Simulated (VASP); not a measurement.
Input of a VASP 6.6.1 run:

The input INCAR:

```
SYSTEM = H
ALGO     = Normal         ! electronic algorithm
DIPOL    = 0.5 0.5 0.627
EDIFF    = 1E-6           ! SCF threshold, eV
ENCUT    = 400            ! plane-wave cutoff, eV
GGA      = PE             ! functional
GGA_COMPAT= .False.      
IDIPOL   = 3            
ISIF     = 2              ! what is computed and relaxed
ISMEAR   = 0              ! smearing method
IVDW     = 12             ! dispersion correction
LASPH    = .True.         ! aspherical terms in the spheres
LCHARG   = .False.        ! write CHGCAR
LDIPOL   = .True.       
LREAL    = .False.        ! projectors in reciprocal space
LWAVE    = .False.        ! write WAVECAR
NBANDS   = 10             ! bands
NELM     = 120            ! most SCF steps
NELMDL   = -8           
PREC     = Accurate       ! precision mode
SIGMA    = 0.05           ! smearing width, eV
```

File KPOINTS:

```
k-points
0
Gamma
  3 2 1
  0 0 0
```

The input POSCAR:

```
H
1.0
    6.4600897544      0.0000000000      0.0000000000
    0.0000000000      6.7788694381      0.0000000000
    0.0000000000      0.0000000000     24.3317812915
H
4
Direct
    1.0000124662      1.0239992183      0.6284637049
    0.9995362564      0.9124846249      0.6253336194
    1.5000973049      0.9188868663      0.6257799406
    1.4999433703      1.0307911773      0.6280456299
```

Potentials or basis: VASP PAW PBE potentials, release 64 (H).

Launch:

```console
$ cat potpaw_PBE.64/H/POTCAR > POTCAR
$ mpirun -np 1 vasp_std > vasp.out
```

(1) Estimate the dispersion energy per atom.

(2) Estimate the largest force.

(3) What does it give for the gap between the frontier levels?

## Answers

(1) -0.004 eV.

(2) 0.331 eV/Å.

(3) 9.18 eV.

Caveat: the k points lie up to 0.46 Å⁻¹ apart.

Run time: the PBE+D3(BJ) single point behind this (4 atoms in its input) needed 68 s on one MPI rank of Intel Xeon 8259CL. The host was shared with other jobs.
